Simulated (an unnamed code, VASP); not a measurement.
## PbS: VASP beside the unnamed code

The input POSCAR:

```
PbS
1.0
    4.1439352940      0.0000000000      0.0000000000
    0.0000000000      4.1439352940      0.0000000000
    0.0000000000      0.0000000000      6.0508489400
Pb S
2 2
Direct
    0.0000000000      0.0000000000      0.0000000000
    0.5000000000      0.5000000000      0.5000000000
    0.5000000000      0.5000000000      0.0000000000
    0.0000000000      0.0000000000      0.5000000000
```

Contents of INCAR.step1:

```
SYSTEM = PbS
ALGO = Normal
EDIFF = 1E-5
ENCUT = 550
GGA = PE
GGA_COMPAT = .False.
ISMEAR = 0
LASPH = .True.
LCHARG = .False.
LREAL = .False.
LWAVE = .True.
NBANDS = 28
NELM = 120
PREC = Accurate
SIGMA = 0.02
```

Contents of INCAR.step2:

```
SYSTEM = PbS
ALGO = Normal
EDIFF = 1E-6
ENCUT = 550
GGA_COMPAT = .False.
ISIF = 2
ISMEAR = 0
ISTART = 1
LASPH = .True.
LCHARG = .False.
LMIXTAU = .True.
LREAL = .False.
LWAVE = .False.
METAGGA = R2SCAN
NBANDS = 28
NELM = 120
PREC = Accurate
SIGMA = 0.02
```

The input KPOINTS:

```
k-points
0
Gamma
  8 8 6
  0 0 0
```

Input for the unnamed code:

```yaml
crystal:
  lattice:
    - [4.143935294, 0.0, 0.0]
    - [0.0, 4.143935294, 0.0]
    - [0.0, 0.0, 6.05084894]
  atoms:
    - { symbol: Pb, position: [0.0, 0.0, 0.0] }
    - { symbol: Pb, position: [0.5, 0.5, 0.5] }
    - { symbol: S, position: [0.5, 0.5, 0.0] }
    - { symbol: S, position: [0.0, 0.0, 0.5] }
basis:
  ecutwfc: 500
kpoints:
  mp_grid: { grid: [8, 8, 6] }
  band_path:
    path:
      - [[0.0, 0.0, 0.0], [0.5, 0.5, 0.0], [0.5, 0.5, 0.5], [0.5, 0.0, 0.5], [0.0, 0.0, 0.0], [0.0, 0.0, 1.0], [0.26548895, 0.0, 1.0]]
      - [[0.73451105, 0.0, 0.0], [0.0, 0.0, 0.0]]
      - [[0.5, 0.5, 0.0], [0.73451105, 0.26548895, 0.0]]
      - [[0.26548895, 0.26548895, 1.0], [0.0, 0.0, 1.0]]
    npoints: 10
hamiltonian:
  xc: r2scan
  pseudopotentials: { kind: paw }
scf:
  occupations: { method: gaussian, width: 0.02 }
  n_extra_bands: 8
output:
  forces: true
  stress: true
  eigenvalues: true
```

Alike in both runs: task single point; functional r2SCAN; k mesh 8 × 8 × 6; occupations gaussian, width 0.02 eV; no spin polarisation.

|  | VASP | unnamed code |
| --- | --- | --- |
| version | VASP 6.6.1 | unnamed code |
| potentials or method | VASP PAW PBE potentials, release 64 (Pb_d, S) | scalar-relativistic, plane waves, PAW |
| plane-wave cutoff (eV) | 550 | 500 |
| valence electrons in the cell | 40 | 40 |

```tsv
	VASP	unnamed code	unnamed code less VASP
gap on the k mesh at the Fermi level (eV)	0.57	0.56	-0.010
least direct gap on the mesh (eV)	0.57	0.56	-0.010
pressure (GPa)	1.7	1.8	+0.01
traceless stress, the component that is largest in VASP (GPa)	-2.76	-2.74	+0.012
```

VASP's potentials were made for PBE, not for r2SCAN.

Neither program's run includes spin-orbit coupling.

Run times:

- unnamed code: 9 s of wall time on 4 threads of an Intel Xeon at 2.7 GHz, started by `dft run input.yaml --threads 4 --pin off --max-ram 10240MiB --backend cpu --events-out ev --progress --plain --runs-dir out`.

Each run was timed once on a host shared with other jobs, which can slow it. A time includes anything else that the run computed. The unnamed code was a development build. These times show the scale of the cost.
